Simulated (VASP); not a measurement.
# Ti4W in VASP: further runs

Runs on Ti4W. Level: PBE. Tasks: single point.

Program: VASP 6.6.1. These are calculated values, not measurements. Logs are shortened: lines on timing, memory, paths and dates and some standing lists are left out, and cuts for length are marked.

### 1 The cell of the first run

The typed cell holds 10 atoms: a = 4.591 Å, b = 5.323 Å, c = 7.949 Å, α = 104.34°, β = 89.98°, γ = 115.56°.

### 2 Single point, PBE

Input file INCAR:

```
SYSTEM = Ti4W
PREC = Accurate
ENCUT = 550
EDIFF = 1E-6
ISMEAR = 0
SIGMA = 0.2
LREAL = .False.
LASPH = .True.
NELM = 300
ALGO = All
ISIF = 2
LWAVE = .False.
LCHARG = .True.
GGA = PE
LVHAR = .True.
NBANDS = 73
GGA_COMPAT = .False.
ISEARCH = 1
KPAR = 4
```

Input file KPOINTS:

```
regular mesh
0
Gamma
  6 6 4
  0 0 0
```

Input file POSCAR:

```
Ti4W
1.0
   -2.2959177173      3.9751392979      0.0004962785
    2.2923634624     -1.3275413571     -4.6168184894
   -6.8849013383     -3.9735516861     -0.0063524064
Ti W
8 2
Direct
    0.6555660744      0.3100487232      0.5516414588
    0.1545047700      0.3099914067      0.0516957450
    0.8455996444      0.6899413561      0.9482364841
    0.3445168108      0.6900871999      0.4482586391
    0.5263804175      0.0561404891      0.8427538361
    0.0295316263      0.0561684896      0.3427653097
    0.9702683598      0.9438289801      0.6573702789
    0.4734239443      0.9438320822      0.1573551385
    0.2508340526      0.4999391278      0.7499475852
    0.7493743000      0.5000221453      0.2499755247
```

Potentials or basis: VASP PAW PBE potentials, release 64 (Ti_sv, W_sv).

Launch:

```
$ cat potpaw_PBE.64/Ti_sv/POTCAR potpaw_PBE.64/W_sv/POTCAR > POTCAR
$ mpirun -np 4 vasp_std > vasp.out
```

OUTCAR:

```text
SYSTEM = Ti4W
   PREC = Accurate
   ENCUT = 550
   EDIFF = 1E-6
   ISMEAR = 0
   LREAL = .False.
   LASPH = .True.
   NELM = 300
   ISIF = 2
   GGA = PE

 ion  position               nearest neighbor table
   1  0.656  0.310  0.552-  10 2.79   9 2.79   9 2.79   4 2.86   6 2.90   5 2.90   6 2.90
   2  0.155  0.310  0.052-   9 2.79  10 2.79  10 2.79   3 2.86   5 2.89   6 2.90   5 2.90
   3  0.846  0.690  0.948-  10 2.79   9 2.79   9 2.79   2 2.86   7 2.89   8 2.90   8 2.90
   4  0.345  0.690  0.448-   9 2.79  10 2.79  10 2.79   1 2.86   8 2.89   7 2.90   7 2.90
   5  0.526  0.056  0.843-   9 2.57   8 2.70   7 2.70   7 2.70   2 2.89   1 2.90   2 2.90
   6  0.030  0.056  0.343-  10 2.57   7 2.70   8 2.70   8 2.70   1 2.90   2 2.90   1 2.90
   7  0.970  0.944  0.657-   9 2.57   6 2.70   5 2.70   5 2.70   3 2.89   4 2.90   4 2.90
   8  0.473  0.944  0.157-  10 2.57   5 2.70   6 2.70   6 2.70   4 2.89   3 2.90   3 2.90
   9  0.251  0.500  0.750-   7 2.57   5 2.57   2 2.79   4 2.79   1 2.79   3 2.79   3 2.79   1 2.79

  10  0.749  0.500  0.250-   6 2.57   8 2.57   1 2.79   3 2.79   4 2.79   2 2.79   2 2.79   4 2.79

  LATTYP: Found a triclinic cell.
 ALAT       =     5.3228102787
 B/A-ratio  =     0.8624261100
 C/A-ratio  =     1.4934362725
 COS(alpha) =     0.0003217841
 COS(beta)  =     0.2476411126
 COS(gamma) =     0.4314604717

  Lattice vectors:

 A1 = (  -2.2923634624,   1.3275413571,   4.6168184894)
 A2 = (  -2.2959177173,   3.9751392979,   0.0004962785)
 A3 = (  -6.8849013383,  -3.9735516861,  -0.0063524064)

Analysis of symmetry for initial positions (statically):
=====================================================================
 Subroutine PRICEL returns:
 Original cell was already a primitive cell.

 Routine SETGRP: Setting up the symmetry group for a
 triclinic supercell.

 Subroutine GETGRP returns: Found  1 space group operations
 (whereof  1 operations were pure point group operations)
 out of a pool of  2 trial point group operations.

The static configuration has the point symmetry C_1 .

Analysis of symmetry for dynamics (positions and initial velocities):
=====================================================================
 Subroutine PRICEL returns:
 Original cell was already a primitive cell.

 Routine SETGRP: Setting up the symmetry group for a
 triclinic supercell.

 Subroutine GETGRP returns: Found  1 space group operations
 (whereof  1 operations were pure point group operations)
 out of a pool of  2 trial point group operations.

The dynamic configuration has the point symmetry C_1 .

 Subroutine INISYM returns: Found  1 space group operations
 (whereof  1 operations are pure point group operations),
 and found     1 'primitive' translations

----------------------------------------------------------------------------------------

                                     Primitive cell

  volume of cell :     168.5036

  direct lattice vectors                    reciprocal lattice vectors
    -2.295917717  3.975139298  0.000496279    -0.108821028  0.188725367 -0.108299271
     2.292363462 -1.327541357 -4.616818489     0.000138156  0.000106831 -0.216561496
    -6.884901338 -3.973551686 -0.006352406    -0.108910663 -0.062898943 -0.035990559

  length of vectors
     4.590530563  5.322810279  7.949277942     0.243285865  0.216561567  0.130817162

  position of ions in fractional coordinates (direct lattice)
     0.655566074  0.310048723  0.551641459
     0.154504770  0.309991407  0.051695745
     0.845599644  0.689941356  0.948236484
     0.344516811  0.690087200  0.448258639
     0.526380418  0.056140489  0.842753836
     0.029531626  0.056168490  0.342765310
     0.970268360  0.943828980  0.657370279
     0.473423944  0.943832082  0.157355139
     0.250834053  0.499939128  0.749947585
     0.749374300  0.500022145  0.249975525

  ion indices of the primitive-cell ions
   primitive index   ion index
                 1           1
                 2           2
                 3           3
                 4           4
                 5           5
                 6           6
                 7           7
                 8           8
                 9           9
                10          10

----------------------------------------------------------------------------------------

 KPOINTS: regular mesh

Automatic generation of k-mesh.
 Grid dimensions read from file:
 generate k-points for:    6    6    4

 Generating k-lattice:

  Cartesian coordinates                     Fractional coordinates (reciprocal lattice)
    -0.018136838  0.031454228 -0.018049879     0.166666667 -0.000000000  0.000000000
     0.000023026  0.000017805 -0.036093583    -0.000000000  0.166666667 -0.000000000
    -0.027227666 -0.015724736 -0.008997640    -0.000000000  0.000000000  0.250000000

  Length of vectors
     0.040547644  0.036093594  0.032704291

  Shift w.r.t. Gamma in fractional coordinates (k-lattice)
     0.000000000  0.000000000  0.000000000

 Subroutine IBZKPT returns following result:
 ===========================================

 Found     76 irreducible k-points:

 Following reciprocal coordinates:
            Coordinates               Weight
  0.000000  0.000000  0.000000      1.000000
  0.166667 -0.000000  0.000000      2.000000
  0.333333 -0.000000  0.000000      2.000000
  0.500000 -0.000000  0.000000      1.000000
  0.000000  0.166667  0.000000      2.000000
  0.166667  0.166667 -0.000000      2.000000
[... 16 lines left out ...]
  0.333333 -0.000000  0.250000      2.000000
  0.500000  0.000000  0.250000      2.000000
 [... further k-points ...]
   k-points           NKPTS =     76   k-points in BZ     NKDIM =     76   number of bands    NBANDS=     73
   number of dos      NEDOS =    301   number of ions     NIONS =     10
   total plane-waves  NPLWV =  96768
   dimension x,y,z NGX =    36 NGY =   42 NGZ =   64
   dimension x,y,z NGXF=    72 NGYF=   84 NGZF=  128
   ions per type =               8   2
   NGX,Y,Z   is equivalent  to a cutoff of  13.04, 13.12, 13.38 a.u.
   NGXF,Y,Z  is equivalent  to a cutoff of  26.07, 26.24, 26.77 a.u.
 SYSTEM =  Ti4W
   PREC   = accura    normal or accurate (medium, high low for compatibility)
   ISTART =      0    job   : 0-new  1-cont  2-samecut
   ICHARG =      2    charge: 1-file 2-atom 10-const
   ISPIN  =      1    spin polarized calculation?
   LNONCOLLINEAR =      F non collinear calculations
   LSORBIT =      F    spin-orbit coupling
   LASPH  =      T    aspherical Exc in radial PAW
   ENCUT  =  550.0 eV  40.42 Ry    6.36 a.u.   8.78 10.18 15.20*2*pi/ulx,y,z
   NELM   =    300;   NELMIN=  2; NELMDL= -5     # of ELM steps
   EDIFF  = 0.1E-05   stopping-criterion for ELM
   LREAL  =      F    real-space projection
   EDIFFG = 0.1E-04   stopping-criterion for IOM
   NSW    =      0    number of steps for IOM
   IBRION =     -1    ionic relax: 0-MD 1-quasi-New 2-CG
   NFREE  =      0    steps in history (QN), initial steepest desc. (CG)
   ISIF   =      2    stress and relaxation
   ISYM   =      2    0-nonsym 1-usesym 2-fastsym
   POTIM  = 0.5000    time-step for ionic-motion
   TEBEG  =    0.0;   TEEND  =   0.0 temperature during run
   PSTRESS=    0.0 pullay stress
   NELECT =     124.0000    total number of electrons
   NUPDOWN=      -1.0000    fix difference up-down
   EMIN   =  10.00;   EMAX   =-10.00  energy-range for DOS
   EFERMI =   0.00;   METHOD = LEGACY
   ISMEAR =     0;   SIGMA  =   0.20  broadening in eV -4-tet -1-fermi 0-gaus
   EFERMI_NEDOS =   21; number of points for ismear=-14 and -15
   IALGO  =     58    algorithm
   IMIX   =      4    mixing-type and parameters
     AMIX     =   0.40;   BMIX     =  1.00
     AMIX_MAG =   1.60;   BMIX_MAG =  1.00
  volume/ion in A,a.u.               =      16.85       113.71
  Fermi-wavevector in a.u.,A,eV,Ry     =   1.478016  2.793044 29.722335  2.184530
  Thomas-Fermi vector in A             =   2.592349
   LORBIT       =      0    0 simple, 1 ext, 2 COOP (PROOUT), +10 PAW based schemes
   GGA     = PE    functional components
   LHFCALC =     F    Hartree Fock is set to
   AEXX    =    0.0000 exact exchange contribution
   IVDW    =     0    specifies the selected vdW correction
   LEPSILON=     F    determine dielectric tensor
   LRPA    =     F    only Hartree local field effects (RPA)
 non-spin polarized calculation
 Gauss-broadening in eV      SIGMA  =   0.20
  energy-cutoff  :      550.00
  volume of cell :      168.50
 maximum number of plane-waves:      4963
   NGX = 17   NGY = 21   NGZ = 31

 number of electron     124.0000003 magnetization

 Free energy of the ion-electron system (eV)
  ---------------------------------------------------
  ext. energy  EPLUGINS =         0.00000000
  ---------------------------------------------------
  free energy    TOTEN  =       -88.36306946 eV

  energy without entropy =      -88.05502374  energy(sigma->0) =      -88.20904660

 E-fermi :   8.5845     XC(G=0): -11.9600

 val. band max:        8.5841765272   @ k =   0.5000   0.0000   0.5000
 cond. band min:       8.5879759364   @ k =  -0.1667   0.0000   0.2500
 fundamental gap:      0.0037994092
 Fermi energy:         8.5844709793

 k-point     1 :       0.0000    0.0000    0.0000
  band No.  band energies     occupation
      1     -64.2557      2.00000
      2     -64.2555      2.00000
      3     -47.8848      2.00000
      4     -47.8555      2.00000
      5     -47.8210      2.00000
      6     -47.8143      2.00000
[... 65 lines left out ...]
     72       9.9447      0.00000
     73      11.0117      0.00000

 k-point     2 :       0.1667   -0.0000    0.0000
  band No.  band energies     occupation
      1     -64.2556      2.00000
      2     -64.2555      2.00000
      3     -47.8788      2.00000
      4     -47.8532      2.00000
      5     -47.8225      2.00000
      6     -47.8158      2.00000
[... 65 lines left out ...]
     72      10.2735      0.00000
     73      10.8021      0.00000

 k-point     3 :       0.3333   -0.0000    0.0000
  band No.  band energies     occupation
      1     -64.2556      2.00000
      2     -64.2554      2.00000
      3     -47.8646      2.00000
      4     -47.8490      2.00000
      5     -47.8254      2.00000
      6     -47.8198      2.00000
[... 1585 lines left out ...]
     72      10.5703      0.00000
     73      10.6151      0.00000

 k-point    24 :       0.5000    0.0000    0.2500
  band No.  band energies     occupation
      1     -64.2556      2.00000
      2     -64.2554      2.00000
      3     -47.8547      2.00000
      4     -47.8473      2.00000
      5     -47.8285      2.00000
      6     -47.8217      2.00000
[... 65 lines left out ...]
     72      10.1755      0.00000
     73      10.9598      0.00000

 [... further k-points ...]

------------------------ aborting loop because EDIFF is reached ----------------------------------------

  FORCE on cell =-STRESS in cart. coord.  units (eV):
  Direction    XX          YY          ZZ          XY          YZ          ZX
  --------------------------------------------------------------------------------------
  -------------------------------------------------------------------------------------
  Total       -0.1800426     -0.1487075     -0.0057329      0.0019082     -0.0096857     -0.0064054
  in kB       -1.7118933     -1.4139505     -0.0545102      0.0181432     -0.0920945     -0.0609041
  external PRESSURE =      -1.0601180 kB  Pullay stress =       0.0000000 kB

 VOLUME and BASIS-vectors are now :
 -----------------------------------------------------------------------------
  energy-cutoff  :      550.00
  volume of cell :      168.50
      direct lattice vectors                 reciprocal lattice vectors
    -2.295917717  3.975139298  0.000496279    -0.108821028  0.188725367 -0.108299271
     2.292363462 -1.327541357 -4.616818489     0.000138156  0.000106831 -0.216561496
    -6.884901338 -3.973551686 -0.006352406    -0.108910663 -0.062898943 -0.035990559

 POSITION                                       TOTAL-FORCE (eV/Angst)
 -----------------------------------------------------------------------------------
     -4.59238      0.00239     -1.43462        -0.003539     -0.001296      0.004067
     -0.00004     -0.00276     -1.43143        -0.001303     -0.001831      0.002984
     -6.88835     -1.32242     -3.19094         0.001117      0.001088     -0.002962
     -2.29527     -1.32780     -3.18868        -0.000592      0.000314     -0.001031
     -6.88211     -1.33082     -0.26428         0.001955      0.002398     -0.020267
     -2.29895     -1.31917     -0.26148        -0.002596     -0.002453     -0.022813
     -4.58999     -0.00811     -4.36118         0.002947      0.002869      0.021800
     -0.00671      0.00369     -4.35827        -0.000590     -0.000585      0.020201
     -4.59317     -2.64655     -2.31277         0.004189      0.001308     -0.001268
     -2.29533      1.32178     -2.30973        -0.001588     -0.001812     -0.000712
 -----------------------------------------------------------------------------------
    total drift:                                0.000018      0.000010      0.000002

  FREE ENERGIE OF THE ION-ELECTRON SYSTEM (eV)
  ---------------------------------------------------
  free  energy   TOTEN  =       -88.3630694625 eV

  energy  without entropy=      -88.0550228810  energy(sigma->0) =      -88.20904617
```

It took 9.9 min on 4 MPI ranks of Intel Xeon Platinum 8488C (Sapphire Rapids), shared host; peak memory 1.7 GiB.

Results:

- Free energy: -88.3631 eV
- Pressure: -0.1 GPa
- Largest force: 0.023 eV/Å
- Band gap on the k mesh: zero (bands 62 and 63 overlap by 0.41 eV)

Forces in eV/Å, atoms in the order of the input:
```
Ti  -0.004 -0.001  0.004
Ti  -0.001 -0.002  0.003
Ti   0.001  0.001 -0.003
Ti  -0.001  0.000 -0.001
Ti   0.002  0.002 -0.020
Ti  -0.003 -0.002 -0.023
Ti   0.003  0.003  0.022
Ti  -0.001 -0.001  0.020
W    0.004  0.001 -0.001
W   -0.002 -0.002 -0.001
```

Levels at points of the mesh, in eV from the Fermi level:
| k point | band 59 | band 60 | band 61 | band 62 | band 63 | band 64 | band 65 | band 66 |
| --- | --- | --- | --- | --- | --- | --- | --- | --- |
| (0.00, 0.00, 0.00) | -0.68 | -0.64 | -0.58 | -0.27 | -0.23 | -0.01 | 0.31 | 0.85 |
| (0.50, 0.00, 0.00) | -0.24 | -0.23 | -0.05 | -0.04 | 0.15 | 0.17 | 0.21 | 0.23 |
| (0.00, 0.50, 0.00) | -0.44 | -0.30 | -0.29 | -0.29 | -0.08 | -0.02 | 0.56 | 0.56 |
| (0.50, 0.50, 0.00) | -0.24 | -0.23 | -0.05 | -0.04 | 0.15 | 0.17 | 0.21 | 0.23 |
| (0.00, 0.00, 0.50) | -0.45 | -0.45 | -0.30 | -0.30 | 0.26 | 0.26 | 0.90 | 0.90 |
| (0.50, 0.00, 0.50) | -0.30 | -0.27 | -0.23 | -0.08 | -0.02 | 0.00 | 0.31 | 0.58 |
| (0.00, 0.50, 0.50) | -0.40 | -0.40 | -0.02 | -0.02 | 0.34 | 0.34 | 0.40 | 0.40 |
| (0.50, 0.50, 0.50) | -0.30 | -0.27 | -0.23 | -0.08 | -0.02 | 0.00 | 0.31 | 0.58 |

Caveat: spin-orbit coupling is left out, which moves the levels of the heavy elements.

### 3 Single point, PBE

Input file INCAR:

```
SYSTEM = Ti4W
PREC = Accurate
ENCUT = 500
EDIFF = 1E-6
ISMEAR = -1
SIGMA = 0.15
LREAL = .False.
LASPH = .True.
NELM = 120
ALGO = Normal
ISIF = 2
LWAVE = .False.
LCHARG = .False.
GGA = PE
NBANDS = 39
GGA_COMPAT = .False.
```

Input file KPOINTS:

```
regular mesh
0
Gamma
  12 12 12
  0 0 0
```

Input file POSCAR:

```
Ti4W
1.0
    2.2943577397      1.3246480586      4.6227615721
   -2.2943577397      1.3246480586      4.6227615721
    0.0000000000     -2.6492961173      4.6227615721
Ti W
4 1
Direct
    0.8959624571      0.8959624571      0.8959624571
    0.1040375429      0.1040375429      0.1040375429
    0.3111885955      0.3111885955      0.3111885955
    0.6888114045      0.6888114045      0.6888114045
    0.5000000000      0.5000000000      0.5000000000
```

Potentials or basis: VASP PAW PBE potentials, release 64 (Ti_sv, W_sv).

Launch:

```
$ cat potpaw_PBE.64/Ti_sv/POTCAR potpaw_PBE.64/W_sv/POTCAR > POTCAR
$ mpirun -np 1 vasp_std > vasp.out
```

It took 17 min on 1 thread of Oxide Virtual Turin-like, shared host; peak memory 0.55 GiB.

The run converged. Its results:

| Quantity | Value |
| --- | --- |
| Free energy | -44.4009 eV |
| Pressure | -0.2 GPa |
| Largest force | 0.016 eV/Å |
| Band gap on the k mesh | zero (bands 31 and 32 overlap by 0.77 eV) |

Forces in eV/Å, atoms in the order of the input:
```
Ti   0.000  0.000  0.005
Ti   0.000  0.000 -0.005
Ti   0.000  0.000 -0.016
Ti   0.000  0.000  0.016
W    0.000  0.000  0.000
```

Stress tensor (GPa, compression positive):
```
-0.18  0.00  0.00
 0.00 -0.18  0.00
 0.00  0.00 -0.08
```

Levels at points of the mesh, in eV from the Fermi level:
| k point | band 29 | band 30 | band 31 | band 32 | band 33 | band 34 |
| --- | --- | --- | --- | --- | --- | --- |
| (0.00, 0.00, 0.00) | -0.87 | -0.87 | -0.66 | -0.47 | 0.86 | 1.02 |
| (0.50, 0.00, 0.00) | -0.67 | -0.25 | -0.13 | -0.12 | 0.30 | 0.80 |
| (0.50, 0.50, 0.00) | -0.54 | -0.37 | -0.12 | -0.12 | 0.57 | 1.24 |
| (0.50, 0.50, 0.50) | -0.46 | -0.46 | -0.21 | -0.21 | 0.40 | 0.40 |

Caveat: spin-orbit coupling is left out, which moves the levels of the heavy elements.
